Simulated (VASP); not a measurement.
Wanted: the native input for a VASP 6.6.1 run.

```
Task                   : relaxation of cell and atoms
Functional             : PBE
Dispersion             : D3(BJ)
Potentials or basis    : VASP PAW PBE potentials, release 64 (Hg, Te)
Cutoff                 : 600 eV
k mesh                 : 10 × 10 × 10
Occupations            : gaussian, width 0.1 eV
Spin                   : no spin polarisation
Dipole correction      : no
Further INCAR settings : ALGO = Normal; EDIFF = 1e-06; IBRION = 2; EDIFFG = -0.01; NSW = 100; ISIF = 3
```

The structure of HgTe lies in POSCAR:

```
HgTe
1.0
    4.7601888000      0.0000000000      0.0000000000
    0.0000000000      4.7601888000      0.0000000000
    0.0000000000      0.0000000000      5.0691338000
Hg Te
2 2
Direct
    0.0000000000      0.0000000000      0.0000000000
    0.5000000000      0.5000000000      0.0000000000
    0.0000000000      0.5000000000      0.3434660000
    0.5000000000      0.0000000000      0.6565340000
```

One way to write it, as run:

INCAR

```
PREC     = Accurate       # precision mode
ENCUT    = 600            # plane-wave cutoff, eV
EDIFF    = 1E-6           # SCF threshold, eV
ISMEAR   = 0              # smearing method
SIGMA    = 0.1            # smearing width, eV
LREAL    = False          # projectors in reciprocal space
LASPH    = True           # aspherical terms in the spheres
NELM     = 60             # most SCF steps
ALGO     = Normal         # electronic algorithm
ISIF     = 3              # what is computed and relaxed
LWAVE    = False          # write WAVECAR
LCHARG   = False          # write CHGCAR
GGA      = PE             # functional
IVDW     = 12             # dispersion correction
IBRION   = 2              # ionic algorithm
NSW      = 100            # ionic steps
EDIFFG   = -0.01          # ionic threshold
```

KPOINTS

```
regular mesh
0
Gamma
  10 10 10
```

Potentials or basis: VASP PAW PBE potentials, release 64 (Hg, Te).

Launch:

```console
$ cat potpaw_PBE.64/Hg/POTCAR potpaw_PBE.64/Te/POTCAR > POTCAR
$ mpirun -np 1 vasp_std > vasp.out
```

It gave:

```json
{
 "Relaxed volume": "28.81 Å³/atom",
 "Relaxed cell": "a = 4.766 Å, b = 4.766 Å, c = 5.074 Å, α = 90.00°, β = 90.00°, γ = 90.00°",
 "Space group after relaxing (to 0.1 Å)": "P4/nmm (No. 129)",
 "Energy gained by relaxing": "0.1 meV/atom",
 "Ionic steps": "3",
 "Pressure after relaxing": "0.0 GPa",
 "Largest force after relaxing": "0.009 eV/Å",
 "Band gap on the k mesh": "zero (bands 18 and 19 overlap by 1.21 eV)",
 "Dispersion energy per atom": "-0.431 eV"
}
```

Caveat: spin-orbit coupling is left out, which moves the levels of the heavy elements.

It took 11 min on 1 thread of Intel(R) Xeon(R) Platinum 8488C (Sapphire Rapids) (shared host), peak memory 0.52 GiB.
